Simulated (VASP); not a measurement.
Here is a VASP 6.6.1 calculation.

The input INCAR:

```
ALGO = Normal
EDIFF = 1E-6
ENCUT = 500
GGA_COMPAT = F
ISIF = 2
ISMEAR = 0
LASPH = T
LCHARG = T
LELF = T
LREAL = F
LVHAR = T
LWAVE = F
NBANDS = 11
NELM = 120
PREC = Accurate
SIGMA = 0.05
```

File KPOINTS:

```
k-points
0
Gamma
  14 14 14
```

POSCAR

```
Ca
1.0
    0.0000000000      2.7900000000      2.7900000000
    2.7900000000      0.0000000000      2.7900000000
    2.7900000000      2.7900000000      0.0000000000
Ca
1
Direct
    0.0000000000      0.0000000000      0.0000000000
```

Potentials or basis: VASP PAW LDA potentials, release 64 (Ca_sv).

Run with:

```sh
$ cat potpaw_LDA.64/Ca_sv/POTCAR > POTCAR
$ mpirun -np 1 vasp_std > vasp.out
```

(1) Predict the pressure.

(2) What does it give for the band gap on the k mesh?

## Answers

(1) -2.1 GPa.

(2) zero (bands 5 and 6 overlap by 0.27 eV).

Cost: the LDA single point behind this needed 25 s of wall time on one MPI rank of Intel Xeon 8481C. The host was shared, so the time is rough.
